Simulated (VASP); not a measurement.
# Mn (Pm-3m) in VASP: notebook

The runs below take Mn through single point, relaxation of cell and atoms, with PBEsol.

Everything below comes from runs of VASP 6.6.1. Logs are shortened: lines on timing, memory, paths and dates and some standing lists are left out, and cuts for length are marked.

## 1. The cell of the first run

Symmetry: Pm-3m, No. 221, cubic system. Conventional cell: a = 2.252 Å, b = 2.252 Å, c = 2.252 Å, α = 90.00°, β = 90.00°, γ = 90.00°. Within 3.0 Å of Mn (site symmetry m-3m) lie 6 Mn at 2.25 Å.

This isn't the form of Mn at room conditions, which is a 58-atom cubic cell.

## 2. Single point, PBEsol

Input file INCAR:

```
SYSTEM = Mn
PREC = Accurate
ENCUT = 520
EDIFF = 1E-6
ISMEAR = 0
SIGMA = 0.1
LREAL = .FALSE.
LASPH = .TRUE.
NELM = 100
ALGO = Normal
ISIF = 2
LWAVE = .FALSE.
LCHARG = .FALSE.
GGA = PS
NBANDS = 12
```

Input file KPOINTS:

```
Automatic mesh
0
G
  24 24 24
  0 0 0
```

Input file POSCAR:

```
Mn
1.0
    2.2519209841      0.0000000000      0.0000000000
    0.0000000000      2.2519209841      0.0000000000
    0.0000000000      0.0000000000      2.2519209841
Mn
1
Direct
    0.0000000000      0.0000000000      0.0000000000
```

Potentials or basis: VASP PAW PBE potentials, release 64 (Mn_pv).

Command:

```console
cat potpaw_PBE.64/Mn_pv/POTCAR > POTCAR
mpirun -np 1 vasp_std > vasp.out
```

OUTCAR:

```text
SYSTEM = Mn
   PREC = Accurate
   ENCUT = 520
   EDIFF = 1E-6
   ISMEAR = 0
   LREAL = .FALSE.
   LASPH = .TRUE.
   NELM = 100
   ISIF = 2
   GGA = PS

 ion  position               nearest neighbor table
   1  0.000  0.000  0.000-

  LATTYP: Found a simple cubic cell.
 ALAT       =     2.2519209841

  Lattice vectors:

 A1 = (   2.2519209841,   0.0000000000,   0.0000000000)
 A2 = (   0.0000000000,   2.2519209841,   0.0000000000)
 A3 = (   0.0000000000,   0.0000000000,   2.2519209841)

Analysis of symmetry for initial positions (statically):
=====================================================================
 Subroutine PRICEL returns:
 Original cell was already a primitive cell.

 Routine SETGRP: Setting up the symmetry group for a
 simple cubic supercell.

 Subroutine GETGRP returns: Found 48 space group operations
 (whereof 48 operations were pure point group operations)
 out of a pool of 48 trial point group operations.

The static configuration has the point symmetry O_h .

Analysis of symmetry for dynamics (positions and initial velocities):
=====================================================================
 Subroutine PRICEL returns:
 Original cell was already a primitive cell.

 Routine SETGRP: Setting up the symmetry group for a
 simple cubic supercell.

 Subroutine GETGRP returns: Found 48 space group operations
 (whereof 48 operations were pure point group operations)
 out of a pool of 48 trial point group operations.

The dynamic configuration has the point symmetry O_h .

 Subroutine INISYM returns: Found 48 space group operations
 (whereof 48 operations are pure point group operations),
 and found     1 'primitive' translations

----------------------------------------------------------------------------------------

                                     Primitive cell

  volume of cell :      11.4198

  direct lattice vectors                    reciprocal lattice vectors
     2.251920984  0.000000000  0.000000000     0.444065314  0.000000000  0.000000000
     0.000000000  2.251920984  0.000000000     0.000000000  0.444065314  0.000000000
     0.000000000  0.000000000  2.251920984     0.000000000  0.000000000  0.444065314

  length of vectors
     2.251920984  2.251920984  2.251920984     0.444065314  0.444065314  0.444065314

  position of ions in fractional coordinates (direct lattice)
     0.000000000  0.000000000  0.000000000

  ion indices of the primitive-cell ions
   primitive index   ion index
                 1           1

[... 75 lines left out ...]
   IBRION =     -1    ionic relax: 0-MD 1-quasi-New 2-CG
   NFREE  =      0    steps in history (QN), initial steepest desc. (CG)
   ISIF   =      2    stress and relaxation
   ISYM   =      2    0-nonsym 1-usesym 2-fastsym
   POTIM  = 0.5000    time-step for ionic-motion
   TEBEG  =    0.0;   TEEND  =   0.0 temperature during run
   PSTRESS=    0.0 pullay stress
   NELECT =      13.0000    total number of electrons
   NUPDOWN=      -1.0000    fix difference up-down
   EMIN   =  10.00;   EMAX   =-10.00  energy-range for DOS
   EFERMI =   0.00;   METHOD = LEGACY
   ISMEAR =     0;   SIGMA  =   0.10  broadening in eV -4-tet -1-fermi 0-gaus
   EFERMI_NEDOS =   21; number of points for ismear=-14 and -15
   IALGO  =     38    algorithm
   IMIX   =      4    mixing-type and parameters
     AMIX     =   0.40;   BMIX     =  1.00
     AMIX_MAG =   1.60;   BMIX_MAG =  1.00
  volume/ion in A,a.u.               =      11.42        77.06
  Fermi-wavevector in a.u.,A,eV,Ry     =   1.709370  3.230241 39.755496  2.921947
  Thomas-Fermi vector in A             =   2.787866
   LORBIT       =      0    0 simple, 1 ext, 2 COOP (PROOUT), +10 PAW based schemes
   GGA     = PS    functional components
   LHFCALC =     F    Hartree Fock is set to
   AEXX    =    0.0000 exact exchange contribution
   IVDW    =     0    specifies the selected vdW correction
   LEPSILON=     F    determine dielectric tensor
   LRPA    =     F    only Hartree local field effects (RPA)
 non-spin polarized calculation
 Gauss-broadening in eV      SIGMA  =   0.10
  energy-cutoff  :      520.00
  volume of cell :       11.42
 maximum number of plane-waves:       320
 NGX is ok and might be reduce to    18

 number of electron      13.0000019 magnetization

 Free energy of the ion-electron system (eV)
  ---------------------------------------------------
  ext. energy  EPLUGINS =         0.00000000
  ---------------------------------------------------
  free energy    TOTEN  =        -8.77685654 eV

  energy without entropy =       -8.76772224  energy(sigma->0) =       -8.77228939

 E-fermi :   9.8476     XC(G=0): -13.7003

 val. band max:        9.8464801304   @ k =   0.4583   0.2083   0.0000
 cond. band min:       9.8495833553   @ k =   0.5000   0.3333   0.0417
 fundamental gap:      0.0031032249
 Fermi energy:         9.8476189710

 k-point     1 :       0.0000    0.0000    0.0000
  band No.  band energies     occupation
      1     -37.6935      2.00000
      2     -37.6935      2.00000
      3     -37.6935      2.00000
      4       1.6404      2.00000
      5       5.9867      2.00000
      6       5.9867      2.00000
      7      11.6063      0.00000
      8      11.6063      0.00000
      9      11.6063      0.00000
     10      30.7061      0.00000
     11      30.7061      0.00000
     12      30.7061      0.00000
[... 331 lines left out ...]
 k-point    24 :       0.4583    0.0417    0.0000
  band No.  band energies     occupation
      1     -38.6718      2.00000
      2     -37.6230      2.00000
      3     -37.6050      2.00000
      4       6.0502      2.00000
      5       6.7748      2.00000
      6       8.4618      2.00000
      7       9.7039      1.95785
      8       9.9684      0.08770
      9      11.7454      0.00000
     10      17.0399      0.00000
     11      32.5479      0.00000
     12      36.7268      0.00000

 [... further k-points ...]
[... 5 lines left out ...]
  --------------------------------------------------------------------------------------
  -------------------------------------------------------------------------------------
  Total        0.0273080      0.0273080      0.0273080     -0.0000000      0.0000000     -0.0000000
  in kB        3.8312503      3.8312503      3.8312503     -0.0000000      0.0000000     -0.0000000
  external PRESSURE =       3.8312503 kB  Pullay stress =       0.0000000 kB

 VOLUME and BASIS-vectors are now :
 -----------------------------------------------------------------------------
  energy-cutoff  :      520.00
  volume of cell :       11.42
      direct lattice vectors                 reciprocal lattice vectors
     2.251920984  0.000000000  0.000000000     0.444065314  0.000000000  0.000000000
     0.000000000  2.251920984  0.000000000     0.000000000  0.444065314  0.000000000
     0.000000000  0.000000000  2.251920984     0.000000000  0.000000000  0.444065314

 POSITION                                       TOTAL-FORCE (eV/Angst)
 -----------------------------------------------------------------------------------
      0.00000      0.00000      0.00000         0.000000      0.000000      0.000000
 -----------------------------------------------------------------------------------
    total drift:                               -0.000000      0.000000      0.000000

  FREE ENERGIE OF THE ION-ELECTRON SYSTEM (eV)
  ---------------------------------------------------
  free  energy   TOTEN  =        -8.7768565371 eV

  energy  without entropy=       -8.7677222410  energy(sigma->0) =       -8.77228939
```

OSZICAR:

```text
N       E                     dE             d eps       ncg     rms          rms(c)
DAV:   1     0.816536767694E+02    0.81654E+02   -0.78273E+03 11060   0.138E+03
DAV:   2    -0.850776975499E+01   -0.90161E+02   -0.86334E+02 11212   0.317E+02
DAV:   3    -0.100167527949E+02   -0.15090E+01   -0.15029E+01 11936   0.485E+01
DAV:   4    -0.100266019498E+02   -0.98492E-02   -0.98487E-02 11804   0.379E+00
DAV:   5    -0.100267368830E+02   -0.13493E-03   -0.13493E-03 11960   0.441E-01    0.122E+01
DAV:   6    -0.882803186153E+01    0.11987E+01   -0.42919E+00 11404   0.367E+01    0.167E+00
DAV:   7    -0.878459563820E+01    0.43436E-01   -0.15676E-01 11640   0.703E+00    0.982E-01
DAV:   8    -0.877692220589E+01    0.76734E-02   -0.35216E-03 12236   0.745E-01    0.129E-01
DAV:   9    -0.877686229448E+01    0.59911E-04   -0.52226E-04 11532   0.374E-01    0.232E-02
DAV:  10    -0.877685619539E+01    0.60991E-05   -0.63198E-06 11968   0.351E-02    0.463E-03
DAV:  11    -0.877685653714E+01   -0.34175E-06   -0.67744E-07  6664   0.147E-02
   1 F= -.87768565E+01 E0= -.87722894E+01  d E =-.913430E-02
```

stdout:

```text
POSCAR found type information on POSCAR Mn
 POSCAR found :  1 types and       1 ions
 scaLAPACK will be used
 -----------------------------------------------------------------------------
|                                                                             |
|                                                                             |
|     You enforced a specific xc type in the INCAR file but a different       |
|     I HOPE YOU KNOW WHAT YOU ARE DOING!                                     |
|                                                                             |
 -----------------------------------------------------------------------------

 LDA part: xc-table for (Slater+PW92), standard interpolation
 POSCAR, INCAR and KPOINTS ok, starting setup
 FFT: planning ... GRIDC
 FFT: planning ... GRID_SOFT
 FFT: planning ... GRID
 WAVECAR not read
 entering main loop
```

Wall time 19 s (1 thread of Intel Xeon 6975P-C (Granite Rapids), shared host); peak memory 0.17 GiB.

What came out:

```
Free energy            : -8.7769 eV
Pressure               : 0.4 GPa
Band gap on the k mesh : zero (an odd number of electrons rules out a gap without spin polarisation)
```

Caveat: the PAW data sets were made with another functional, which shifts forces and pressure a little; the run has no spin polarisation. Spin polarisation is off, so any magnetic state and its effect on volume and gap are missing.

## 3. Relaxation of cell and atoms, PBEsol

Input file INCAR:

```
SYSTEM = Mn
PREC = Accurate
ENCUT = 600
EDIFF = 1E-6
ISMEAR = 0
SIGMA = 0.1
LREAL = .False.
LASPH = .True.
NELM = 80
ALGO = Normal
ISIF = 3
LWAVE = .False.
LCHARG = .False.
GGA = PS
IBRION = 2
NSW = 100
EDIFFG = -0.01
```

Input file KPOINTS:

```
Automatic mesh
0
Gamma
  24 24 24
  0 0 0
```

Input file POSCAR:

```
Mn
1.0
    2.2509529880      0.0000000000      0.0000000000
    0.0000000000      2.2509529880      0.0000000000
    0.0000000000      0.0000000000      2.2509529880
Mn
1
Direct
    0.0000000000      0.0000000000      0.0000000000
```

Potentials or basis: VASP PAW PBE potentials, release 64 (Mn_pv).

Command:

```console
cat potpaw_PBE.64/Mn_pv/POTCAR > POTCAR
mpirun -np 1 vasp_std > vasp.out
```

It took 32 s on 1 thread of Intel Xeon 6975P-C (Granite Rapids), shared host; peak memory 0.18 GiB.

It converged, with:

* Free energy: -8.7768 eV
* Relaxed volume: 11.43 Å³/atom
* Relaxed cell: a = 2.253 Å, b = 2.253 Å, c = 2.253 Å, α = 90.00°, β = 90.00°, γ = 90.00°
* Space group after relaxing (to 0.1 Å): Pm-3m (No. 221)
* Energy gained by relaxing: 0.1 meV/atom
* Ionic steps: 3
* Pressure after relaxing: -0.1 GPa
* Band gap on the k mesh: zero (an odd number of electrons rules out a gap without spin polarisation)

Final structure:
```
CELL_PARAMETERS angstrom
2.25257 0.00000 0.00000
0.00000 2.25257 0.00000
0.00000 0.00000 2.25257
ATOMIC_POSITIONS crystal
Mn 0.00000 0.00000 0.00000
```

Levels at points of the mesh, in eV from the Fermi level:
| k point | band 3 | band 4 | band 5 | band 6 | band 7 | band 8 | band 9 | band 10 |
| --- | --- | --- | --- | --- | --- | --- | --- | --- |
| (0.00, 0.00, 0.00) | -47.54 | -8.20 | -3.86 | -3.86 | 1.76 | 1.76 | 1.76 | 20.85 |
| (0.50, 0.00, 0.00) | -47.45 | -3.73 | -3.09 | -1.08 | -0.18 | -0.18 | 1.93 | 7.00 |
| (0.50, 0.50, 0.00) | -47.37 | -5.22 | -2.34 | 0.24 | 0.24 | 3.08 | 6.26 | 6.26 |
| (0.50, 0.50, 0.50) | -48.26 | -3.60 | -3.60 | -3.60 | 3.19 | 3.19 | 12.03 | 14.61 |

Caveat: the PAW data sets were made with another functional, which shifts forces and pressure a little; the run has no spin polarisation.
